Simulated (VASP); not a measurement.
Input of a VASP 6.6.1 run:

The input INCAR:

```
SYSTEM = BP
PREC = Accurate ; ENCUT = 500
EDIFF = 1E-6 ; ISMEAR = -1
SIGMA = 0.02 ; LREAL = .False.
LASPH = .True. ; NELM = 120
ALGO = Normal ; ISIF = 2
LWAVE = .False. ; LCHARG = .True.
GGA = PE ; LELF = .True.
LVHAR = .True. ; NBANDS = 11
GGA_COMPAT = .False.
```

File KPOINTS:

```
regular mesh
0
Gamma
  5 5 5
  0 0 0
```

The input POSCAR:

```
BP
1.0
    0.0000000000      2.1554244777      2.1554244777
    2.1554244777      0.0000000000      2.1554244777
    2.1554244777      2.1554244777      0.0000000000
B P
1 1
Direct
    0.0000000000      0.0000000000      0.0000000000
    0.5000000000      0.5000000000      0.5000000000
```

Potentials or basis: VASP PAW PBE potentials, release 64 (B, P).

Run with:

```sh
$ cat potpaw_PBE.64/B/POTCAR potpaw_PBE.64/P/POTCAR > POTCAR
$ mpirun -np 1 vasp_std > vasp.out
```

Q: Predict the band gap on the k mesh.

A: Zero (bands 4 and 5 overlap by 3.50 eV).

Q: What does it give for the pressure?

A: 4.6 GPa.

Caveat: the k points lie up to 0.50 Å⁻¹ apart, too coarse for converged energies and pressures of a metal; the structure was generated, so it needn't be the stable form of BP.

The PBE single point behind this (2 atoms in its input) needed 6.3 s on one MPI rank of Intel Xeon 8259CL. The host was shared with other jobs, which can slow a run.
